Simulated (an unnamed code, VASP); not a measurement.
## ZnCd2Te3 in VASP and in the unnamed code

```
CELL_PARAMETERS angstrom
4.29784 0.00000 0.00000
0.00000 4.29784 0.00000
0.00000 0.00000 10.60965
ATOMIC_POSITIONS crystal
Zn 0.00000 0.00000 0.00000
Cd 0.50000 0.00000 0.50000
Cd 0.00000 0.50000 0.50000
Te 0.50000 0.50000 0.69675
Te 0.50000 0.50000 0.30325
Te 0.50000 0.50000 0.00000
```

Alike in both runs: functional PBE; k mesh 10 × 10 × 4; occupations gaussian, width 0.1 eV; no spin polarisation.

The unnamed code relaxed the structure, and its values are those at the end. VASP's run is a single point on that final structure, the one shown.

|  | VASP | unnamed code |
| --- | --- | --- |
| version | VASP 6.6.1 | unnamed code |
| potentials or method | VASP PAW PBE potentials, release 64 (Zn, Cd, Te) | scalar-relativistic, plane waves, PAW |
| plane-wave cutoff (eV) | 520 | 420 |
| valence electrons in the cell | 54 | 100 |

```csv
,VASP,unnamed code,unnamed code less VASP
gap on the k mesh at the Fermi level (eV),none,none,-
pressure (GPa),0.1,0.0,-0.10
rms of the force components (eV/Å),0.013,0.001,-0.0129
```

A gap of «none» marks a metal or a gap that the smearing closes. VASP's potentials hold 54 valence electrons a cell and the unnamed code's 100, so a difference there can come from the potentials and not from the codes.

Spin-orbit coupling is off throughout.

How long it took:

- unnamed code: 235 s of wall time on 1 thread of an Arm Neoverse V1, started by `dft run input.yaml --threads 1 --pin off --max-ram 2560MiB --backend cpu --events-out ev --progress --plain --runs-dir out`.

Each run was timed once on a host shared with other jobs, which can slow it. The unnamed code's time covers its whole relaxation, of 4 steps. The unnamed code was a development build. These times show the scale of the cost.
